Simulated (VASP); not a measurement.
# Bi2Se3 (R-3m) in VASP: notebook

Bi2Se3 is run at these levels: LDA, BLYP, PBE exchange alone; tasks: single point.

Everything below comes from runs of VASP 6.6.1. Logs are shortened: lines on timing, memory, paths and dates and some standing lists are left out, and cuts for length are marked.

## Step 1: The cell of the first run

The structure is trigonal, space group R-3m (No. 166). Conventional cell: a = 4.058 Å, b = 4.058 Å, c = 28.051 Å, α = 90.00°, β = 90.00°, γ = 120.00°. Within 3.7 Å of Bi (site symmetry 3m) lie 6 Se at 2.79 to 3.01 Å. Within 3.7 Å of Se (site symmetry 3m) lie 3 Bi at 2.79 Å and 3 Se at 3.45 Å. Se (site symmetry -3m) has 6 Bi at 3.01 Å and 12 Se at 4.06 to 4.14 Å within 4.2 Å.

## Step 2: Single point, LDA

File INCAR:

```
SYSTEM = Bi2Se3
  ALGO = Normal
  EDIFF = 1E-7
  ENCUT = 520
  GGA = CA
  ISIF = 2
  ISMEAR = -1
  LASPH = .TRUE.
  LCHARG = .FALSE.
  LREAL = .FALSE.
  LWAVE = .FALSE.
  NBANDS = 32
  NELM = 80
  PREC = Accurate
  SIGMA = 0.05
```

File KPOINTS:

```
k-points
0
G
  8 8 8
  0 0 0
```

File POSCAR:

```
Bi2Se3
1.0
    2.0292126242      1.1715664548      9.3504759364
   -2.0292126242      1.1715664548      9.3504759364
    0.0000000000     -2.3431329097      9.3504759364
Bi Se
2 3
Direct
    0.5992000000      0.5992000000      0.5992000000
    0.4008000000      0.4008000000      0.4008000000
    0.7883000000      0.7883000000      0.7883000000
    0.2117000000      0.2117000000      0.2117000000
    0.0000000000      0.0000000000      0.0000000000
```

Potentials or basis: VASP PAW LDA potentials, release 64 (Bi_d, Se).

Command:

```console
> cat potpaw_LDA.64/Bi_d/POTCAR potpaw_LDA.64/Se/POTCAR > POTCAR
> mpirun -np 1 vasp_std > vasp.out
```

OUTCAR:

```text
SYSTEM = Bi2Se3
   EDIFF = 1E-7
   ENCUT = 520
   GGA = CA
   ISIF = 2
   ISMEAR = -1
   LASPH = .TRUE.
   LREAL = .FALSE.
   NELM = 80
   PREC = Accurate

 ion  position               nearest neighbor table
   1  0.599  0.599  0.599-   4 2.79   4 2.79   4 2.79   5 3.01   5 3.01   5 3.01
   2  0.401  0.401  0.401-   3 2.79   3 2.79   3 2.79   5 3.01   5 3.01   5 3.01
   3  0.788  0.788  0.788-   2 2.79   2 2.79   2 2.79
   4  0.212  0.212  0.212-   1 2.79   1 2.79   1 2.79
   5  0.000  0.000  0.000-   1 3.01   1 3.01   2 3.01   2 3.01   1 3.01   2 3.01

  LATTYP: Found a trigonal (rhomboedric) cell.
 ALAT       =     9.6395887915
 COS(alpha) =     0.9113725833

  Lattice vectors:

 A1 = (   2.0292126242,   1.1715664548,   9.3504759364)
 A2 = (  -2.0292126242,   1.1715664548,   9.3504759364)
 A3 = (   0.0000000000,  -2.3431329097,   9.3504759364)

Analysis of symmetry for initial positions (statically):
=====================================================================
 Subroutine PRICEL returns:
 Original cell was already a primitive cell.

 Routine SETGRP: Setting up the symmetry group for a
 trigonal (rhombohedral) supercell.

 Subroutine GETGRP returns: Found 12 space group operations
 (whereof 12 operations were pure point group operations)
 out of a pool of 12 trial point group operations.

The static configuration has the point symmetry D_3d.

Analysis of symmetry for dynamics (positions and initial velocities):
=====================================================================
 Subroutine PRICEL returns:
 Original cell was already a primitive cell.

 Routine SETGRP: Setting up the symmetry group for a
 trigonal (rhombohedral) supercell.

 Subroutine GETGRP returns: Found 12 space group operations
 (whereof 12 operations were pure point group operations)
 out of a pool of 12 trial point group operations.

The dynamic configuration has the point symmetry D_3d.

 Subroutine INISYM returns: Found 12 space group operations
 (whereof 12 operations are pure point group operations),
 and found     1 'primitive' translations

----------------------------------------------------------------------------------------

                                     Primitive cell

  volume of cell :     133.3765

  direct lattice vectors                    reciprocal lattice vectors
     2.029212624  1.171566455  9.350475936     0.246400990  0.142259678  0.035648809
    -2.029212624  1.171566455  9.350475936    -0.246400990  0.142259678  0.035648809
     0.000000000 -2.343132910  9.350475936     0.000000000 -0.284519356  0.035648809

  length of vectors
     9.639588792  9.639588792  9.639588792     0.286743965  0.286743965  0.286743965

  position of ions in fractional coordinates (direct lattice)
     0.599200000  0.599200000  0.599200000
     0.400800000  0.400800000  0.400800000
     0.788300000  0.788300000  0.788300000
     0.211700000  0.211700000  0.211700000
     0.000000000  0.000000000  0.000000000

  ion indices of the primitive-cell ions
   primitive index   ion index
                 1           1
                 2           2
                 3           3
                 4           4
                 5           5

----------------------------------------------------------------------------------------

 KPOINTS: k-points

Automatic generation of k-mesh.
 Grid dimensions read from file:
 generate k-points for:    8    8    8

 Generating k-lattice:

  Cartesian coordinates                     Fractional coordinates (reciprocal lattice)
     0.030800124  0.017782460  0.004456101     0.125000000 -0.000000000  0.000000000
    -0.030800124  0.017782460  0.004456101    -0.000000000  0.125000000  0.000000000
     0.000000000 -0.035564920  0.004456101     0.000000000  0.000000000  0.125000000

  Length of vectors
     0.035842996  0.035842996  0.035842996

  Shift w.r.t. Gamma in fractional coordinates (k-lattice)
     0.000000000  0.000000000  0.000000000

 Subroutine IBZKPT returns following result:
 ===========================================

 Found     65 irreducible k-points:

 Following reciprocal coordinates:
            Coordinates               Weight
  0.000000  0.000000  0.000000      1.000000
  0.125000  0.000000  0.000000      6.000000
  0.250000  0.000000  0.000000      6.000000
  0.375000 -0.000000 -0.000000      6.000000
  0.500000  0.000000  0.000000      3.000000
  0.125000  0.125000  0.000000      6.000000
[... 16 lines left out ...]
  0.250000  0.125000  0.125000      6.000000
  0.375000  0.125000  0.125000      6.000000
 [... further k-points ...]
   k-points           NKPTS =     65   k-points in BZ     NKDIM =     65   number of bands    NBANDS=     32
   number of dos      NEDOS =    301   number of ions     NIONS =      5
   total plane-waves  NPLWV = 373248
   dimension x,y,z NGX =    72 NGY =   72 NGZ =   72
   dimension x,y,z NGXF=   144 NGYF=  144 NGZF=  144
   ions per type =               2   3
[... 47 lines left out ...]
   NGX = 35   NGY = 35   NGZ = 35

 number of electron      47.9999996 magnetization

 Free energy of the ion-electron system (eV)
  ---------------------------------------------------
  ext. energy  EPLUGINS =         0.00000000
  ---------------------------------------------------
  free energy    TOTEN  =       -23.37469227 eV

  energy without entropy =      -23.37426477  energy(sigma->0) =      -23.37447852

 E-fermi :   5.6837     XC(G=0): -10.0741

 val. band max:        5.6620893647   @ k =   0.0000   0.0000   0.0000
 cond. band min:       5.7001300985   @ k =   0.0000   0.0000   0.0000
 fundamental gap:      0.0380407338
 Fermi energy:         5.6836694006

 k-point     1 :       0.0000    0.0000    0.0000
  band No.  band energies     occupation
      1     -17.5185      2.00000
      2     -17.5185      2.00000
      3     -17.5156      2.00000
      4     -17.5156      2.00000
      5     -17.4971      2.00000
      6     -17.4937      2.00000
[... 24 lines left out ...]
     31      11.2788      0.00000
     32      12.5157      0.00000

 k-point     2 :       0.1250    0.0000    0.0000
  band No.  band energies     occupation
      1     -17.5223      2.00000
      2     -17.5187      2.00000
      3     -17.5143      2.00000
      4     -17.5115      2.00000
      5     -17.4943      2.00000
      6     -17.4911      2.00000
[... 24 lines left out ...]
     31      10.8660      0.00000
     32      11.4809      0.00000

 k-point     3 :       0.2500    0.0000    0.0000
  band No.  band energies     occupation
      1     -17.5327      2.00000
      2     -17.5273      2.00000
      3     -17.5065      2.00000
      4     -17.5035      2.00000
      5     -17.4958      2.00000
      6     -17.4903      2.00000
[... 24 lines left out ...]
     31      10.0512      0.00000
     32      11.6690      0.00000

 k-point     4 :       0.3750   -0.0000   -0.0000
  band No.  band energies     occupation
      1     -17.5442      2.00000
      2     -17.5368      2.00000
      3     -17.5035      2.00000
      4     -17.5006      2.00000
      5     -17.4987      2.00000
      6     -17.4947      2.00000
[... 24 lines left out ...]
     31      10.2659      0.00000
     32      11.8929      0.00000

 k-point     5 :       0.5000    0.0000    0.0000
  band No.  band energies     occupation
      1     -17.5491      2.00000
      2     -17.5408      2.00000
      3     -17.5033      2.00000
      4     -17.5026      2.00000
      5     -17.4976      2.00000
      6     -17.4965      2.00000
[... 584 lines left out ...]
     31      11.1898      0.00000
     32      12.3626      0.00000

 k-point    22 :       0.1250    0.1250    0.1250
  band No.  band energies     occupation
      1     -17.5185      2.00000
      2     -17.5185      2.00000
      3     -17.5156      2.00000
      4     -17.5156      2.00000
      5     -17.4970      2.00000
      6     -17.4938      2.00000
[... 24 lines left out ...]
     31      11.2809      0.00000
     32      12.3931      0.00000

 k-point    23 :       0.2500    0.1250    0.1250
  band No.  band energies     occupation
      1     -17.5223      2.00000
      2     -17.5187      2.00000
      3     -17.5143      2.00000
      4     -17.5115      2.00000
      5     -17.4942      2.00000
      6     -17.4912      2.00000
[... 24 lines left out ...]
     31      10.8138      0.00000
     32      11.6954      0.00000

 k-point    24 :       0.3750    0.1250    0.1250
  band No.  band energies     occupation
      1     -17.5327      2.00000
      2     -17.5273      2.00000
      3     -17.5065      2.00000
      4     -17.5036      2.00000
      5     -17.4958      2.00000
      6     -17.4902      2.00000
[... 24 lines left out ...]
     31      10.0808      0.00000
     32      11.7611      0.00000

 [... further k-points ...]

------------------------ aborting loop because EDIFF is reached ----------------------------------------

  FORCE on cell =-STRESS in cart. coord.  units (eV):
  Direction    XX          YY          ZZ          XY          YZ          ZX
  --------------------------------------------------------------------------------------
  -------------------------------------------------------------------------------------
  Total        2.2850803      2.2850803      2.0934464      0.0000000     -0.0000000      0.0000000
  in kB       27.4493836     27.4493836     25.1473939      0.0000000     -0.0000000      0.0000000
  external PRESSURE =      26.6820537 kB  Pullay stress =       0.0000000 kB

 VOLUME and BASIS-vectors are now :
 -----------------------------------------------------------------------------
  energy-cutoff  :      520.00
  volume of cell :      133.38
      direct lattice vectors                 reciprocal lattice vectors
     2.029212624  1.171566455  9.350475936     0.246400990  0.142259678  0.035648809
    -2.029212624  1.171566455  9.350475936    -0.246400990  0.142259678  0.035648809
     0.000000000 -2.343132910  9.350475936     0.000000000 -0.284519356  0.035648809

 POSITION                                       TOTAL-FORCE (eV/Angst)
 -----------------------------------------------------------------------------------
      0.00000     -0.00000     16.80842         0.000000     -0.000000      0.333472
      0.00000     -0.00000     11.24301         0.000000      0.000000     -0.333472
      0.00000     -0.00000     22.11294         0.000000     -0.000000      0.532409
      0.00000     -0.00000      5.93849         0.000000      0.000000     -0.532409
      0.00000      0.00000      0.00000         0.000000     -0.000000     -0.000000
 -----------------------------------------------------------------------------------
    total drift:                                0.000000      0.000000      0.000000

  FREE ENERGIE OF THE ION-ELECTRON SYSTEM (eV)
  ---------------------------------------------------
  free  energy   TOTEN  =       -23.3746922684 eV

  energy  without entropy=      -23.3742647746  energy(sigma->0) =      -23.37447852
```

Run time: 13 min. Hardware: 1 thread of AMD EPYC 9R45 (Zen 5), shared host; peak memory 0.65 GiB.

What came out:

```yaml
Free_energy: -23.3747 eV
Pressure: 2.7 GPa
Largest_force: 0.532 eV/Å
Band_gap_on_the_k_mesh: 0.04 eV
```

Forces in eV/Å, atoms in the order of the input:
```
Bi   0.000  0.000  0.333
Bi   0.000  0.000 -0.333
Se   0.000  0.000  0.532
Se   0.000  0.000 -0.532
Se   0.000  0.000  0.000
```

Caveat: spin-orbit coupling is left out, which moves the levels of the heavy elements.

## Step 3: Single point, BLYP

This run uses another cell than the first one, of 27.24 Å³/atom.

File INCAR:

```
SYSTEM = Bi2Se3
  PREC = Accurate
  ENCUT = 520
  EDIFF = 1E-6
  ISMEAR = -1
  SIGMA = 0.05
  LREAL = .FALSE.
  LASPH = .TRUE.
  NELM = 60
  ALGO = Normal
  ISIF = 2
  LWAVE = .FALSE.
  LCHARG = .TRUE.
  GGA = B5
  ALDAX = 1.0
  AGGAX = 1.0
  AGGAC = 1.0
  ALDAC = 0.0
  LELF = .TRUE.
  LVHAR = .TRUE.
  NBANDS = 32
```

File KPOINTS:

```
Automatic mesh
0
G
  8 8 8
  0 0 0
```

Changes to POSCAR since step 2:

```diff
@@ -2,5 +2,5 @@
 1.0
-    2.0292126242      1.1715664548      9.3504759364
-   -2.0292126242      1.1715664548      9.3504759364
-    0.0000000000     -2.3431329097      9.3504759364
+    2.0435033248      1.1798171946      9.4163265280
+   -2.0435033248      1.1798171946      9.4163265280
+    0.0000000000     -2.3596343894      9.4163265280
 Bi Se
```

Potentials or basis: VASP PAW PBE potentials, release 64 (Bi_d, Se).

Command:

```console
> cat potpaw_PBE.64/Bi_d/POTCAR potpaw_PBE.64/Se/POTCAR > POTCAR
> mpirun -np 1 vasp_std > vasp.out
```

It took 15 min on 1 thread of AMD EPYC 9R45 (Zen 5), shared host; peak memory 0.81 GiB.

Results (log left out):

```
Free energy            : -16.8110 eV
Pressure               : 9.9 GPa
Largest force          : 0.686 eV/Å
Band gap on the k mesh : 0.24 eV
```

Forces in eV/Å, atoms in the order of the input:
```
Bi   0.000  0.000  0.273
Bi   0.000  0.000 -0.273
Se   0.000  0.000  0.686
Se   0.000  0.000 -0.686
Se   0.000  0.000  0.000
```

Stress tensor (GPa, compression positive):
```
10.07  0.00  0.00
 0.00 10.07  0.00
 0.00  0.00  9.63
```

Levels at points of the mesh, in eV from the valence-band top:
```csv
k point,band 21,band 22,band 23,band 24,band 25,band 26,band 27,band 28
"(0.00, 0.00, 0.00)",-2.03,-1.34,-1.34,0.00,0.24,1.32,1.32,2.12
"(0.50, 0.00, 0.00)",-3.17,-2.30,-1.37,-0.58,0.82,1.87,2.98,3.20
"(0.50, 0.50, 0.00)",-2.01,-1.99,-1.80,-1.06,1.34,1.93,2.59,3.03
"(0.50, 0.50, 0.50)",-1.58,-1.53,-1.53,-0.46,0.62,1.64,1.64,2.09
```

Caveat: the cell stands under pressure; the PAW data sets were made with another functional, which shifts forces and pressure a little; spin-orbit coupling is left out, which moves the levels of the heavy elements.

## Step 4: Single point, LDA

This run uses another cell than the first one, of 27.13 Å³/atom.

Changes to INCAR since step 3:

```diff
@@ -13,7 +13,2 @@
   LCHARG = .TRUE.
-  GGA = B5
-  ALDAX = 1.0
-  AGGAX = 1.0
-  AGGAC = 1.0
-  ALDAC = 0.0
   LELF = .TRUE.
```

KPOINTS is that of step 3.

File POSCAR:

```
Bi2Se3
1.0
    2.0523088133      1.1849010458      9.2962249658
   -2.0523088133      1.1849010458      9.2962249658
    0.0000000000     -2.3698020917      9.2962249658
Bi Se
2 3
Direct
    0.5986409056      0.5986409056      0.5986409056
    0.4013590944      0.4013590944      0.4013590944
    0.7907391426      0.7907391426      0.7907391426
    0.2092608574      0.2092608574      0.2092608574
    0.0000000000      0.0000000000      0.0000000000
```

Potentials or basis: VASP PAW LDA potentials, release 64 (Bi_d, Se).

Command:

```console
> cat potpaw_LDA.64/Bi_d/POTCAR potpaw_LDA.64/Se/POTCAR > POTCAR
> mpirun -np 1 vasp_std > vasp.out
```

It took 45 min on 1 thread of AMD EPYC, shared host; peak memory 0.65 GiB.

Results (log left out):

| Property | Result |
| --- | --- |
| Free energy | -23.4286 eV |
| Pressure | 0.2 GPa |
| Largest force | 0.033 eV/Å |
| Band gap on the k mesh | 0.04 eV |

Forces in eV/Å, atoms in the order of the input:
```
Bi   0.000  0.000  0.020
Bi   0.000  0.000 -0.020
Se   0.000  0.000  0.033
Se   0.000  0.000 -0.033
Se   0.000  0.000  0.000
```

Levels at points of the mesh, in eV from the valence-band top:
| k point | band 20 | band 21 | band 22 | band 23 | band 24 | band 25 | band 26 | band 27 | band 28 | band 29 |
| --- | --- | --- | --- | --- | --- | --- | --- | --- | --- | --- |
| (0.00, 0.00, 0.00) | -2.05 | -2.05 | -1.32 | -1.32 | 0.00 | 0.04 | 1.16 | 1.16 | 2.04 | 2.67 |
| (0.50, 0.00, 0.00) | -3.32 | -3.28 | -2.49 | -1.31 | -0.52 | 0.63 | 1.64 | 2.85 | 3.17 | 3.85 |
| (0.50, 0.50, 0.00) | -2.65 | -2.14 | -2.02 | -1.91 | -1.00 | 1.16 | 1.84 | 2.52 | 2.92 | 3.36 |
| (0.50, 0.50, 0.50) | -1.71 | -1.67 | -1.60 | -1.60 | -0.62 | 0.65 | 1.58 | 1.58 | 1.93 | 2.21 |

Caveat: spin-orbit coupling is left out, which moves the levels of the heavy elements. A k mesh can miss the band edges.

## Step 5: Single point, PBE exchange alone

This run uses another cell than the first one, of 30.08 Å³/atom.

File INCAR:

```
SYSTEM = Bi2Se3
PREC     = Accurate       ! precision mode
ENCUT    = 520            ! plane-wave cutoff, eV
EDIFF    = 1E-6           ! SCF threshold, eV
ISMEAR   = -1             ! smearing method
SIGMA    = 0.05           ! smearing width, eV
LREAL    = .FALSE.        ! projectors in reciprocal space
LASPH    = .TRUE.         ! aspherical terms in the spheres
NELM     = 100            ! most SCF steps
ALGO     = Normal         ! electronic algorithm
ISIF     = 2              ! what is computed and relaxed
LWAVE    = .FALSE.        ! write WAVECAR
LCHARG   = .FALSE.        ! write CHGCAR
GGA      = PE             ! functional
ALDAC    = 0.0          
AGGAC    = 0.0          
NBANDS   = 32             ! bands
```

File KPOINTS:

```
regular mesh
0
G
  8 8 8
  0 0 0
```

File POSCAR:

```
Bi2Se3
1.0
    2.1121279616      1.2194376472      9.7325442609
   -2.1121279616      1.2194376472      9.7325442609
    0.0000000000     -2.4388752945      9.7325442609
Bi Se
2 3
Direct
    0.5992000000      0.5992000000      0.5992000000
    0.4008000000      0.4008000000      0.4008000000
    0.7883000000      0.7883000000      0.7883000000
    0.2117000000      0.2117000000      0.2117000000
    0.0000000000      0.0000000000      0.0000000000
```

Potentials or basis: VASP PAW PBE potentials, release 64 (Bi_d, Se).

Command:

```console
> cat potpaw_PBE.64/Bi_d/POTCAR potpaw_PBE.64/Se/POTCAR > POTCAR
> mpirun -np 1 vasp_std > vasp.out
```

It took 45 min on 1 thread of Oxide Virtual Turin-like, shared host; peak memory 1 GiB.

The run converged. Its results:

| Item | Value |
| --- | --- |
| Free energy | -14.4089 eV |
| Pressure | 7.5 GPa |
| Largest force | 0.206 eV/Å |
| Band gap on the k mesh | 0.32 eV |

Forces in eV/Å, atoms in the order of the input:
```
Bi   0.000  0.000  0.036
Bi   0.000  0.000 -0.036
Se   0.000  0.000  0.206
Se   0.000  0.000 -0.206
Se   0.000  0.000  0.000
```

Stress tensor (GPa, compression positive):
```
7.62 0.00 0.00
0.00 7.62 0.00
0.00 0.00 7.35
```

Levels at points of the mesh, in eV from the valence-band top:
| k point | band 20 | band 21 | band 22 | band 23 | band 24 | band 25 | band 26 | band 27 | band 28 | band 29 |
| --- | --- | --- | --- | --- | --- | --- | --- | --- | --- | --- |
| (0.00, 0.00, 0.00) | -1.68 | -1.68 | -1.05 | -1.05 | 0.00 | 0.32 | 1.41 | 1.41 | 2.13 | 2.60 |
| (0.50, 0.00, 0.00) | -2.73 | -2.73 | -1.90 | -1.07 | -0.50 | 0.93 | 1.92 | 3.00 | 3.02 | 3.90 |
| (0.50, 0.50, 0.00) | -2.33 | -1.72 | -1.68 | -1.44 | -0.91 | 1.43 | 1.99 | 2.50 | 2.89 | 3.35 |
| (0.50, 0.50, 0.50) | -1.46 | -1.46 | -1.20 | -1.20 | -0.41 | 0.72 | 1.69 | 1.69 | 2.01 | 2.30 |

Caveat: the cell stands under pressure; spin-orbit coupling is left out, which moves the levels of the heavy elements. A k mesh can miss the band edges.

## Step 6: Overview

| level | potentials or basis | cell | gap on the mesh (eV) | pressure (GPa) | largest force (eV/Å) |
| --- | --- | --- | --- | --- | --- |
| LDA | VASP PAW LDA potentials, release 64 (Bi_d, Se) | a = 9.640 Å, angles 24.3°, 5 atoms, atomic positions A | 0.04 | 2.7 | 0.53 |
| BLYP | VASP PAW PBE potentials, release 64 (Bi_d, Se) | a = 9.707 Å, angles 24.3°, 5 atoms, atomic positions A | 0.24 | 9.9 | 0.69 |
| LDA | VASP PAW LDA potentials, release 64 (Bi_d, Se) | a = 9.594 Å, angles 24.7°, 5 atoms, atomic positions B | 0.04 | 0.2 | 0.03 |
| PBE exchange alone | VASP PAW PBE potentials, release 64 (Bi_d, Se) | a = 10.033 Å, angles 24.3°, 5 atoms, atomic positions A | 0.32 | 7.5 | 0.21 |

Alike in all rows: task single point; no spin polarisation; k mesh 8 × 8 × 8; cutoff (eV) 520; smearing fermi-dirac 0.05 eV.

Caveats: spin-orbit coupling is left out, which moves the levels of the heavy elements; the cell stands under pressure (at least some runs); the PAW data sets were made with another functional, which shifts forces and pressure a little (at least some runs).

Absolute energies hang on the potentials; compare differences alone.
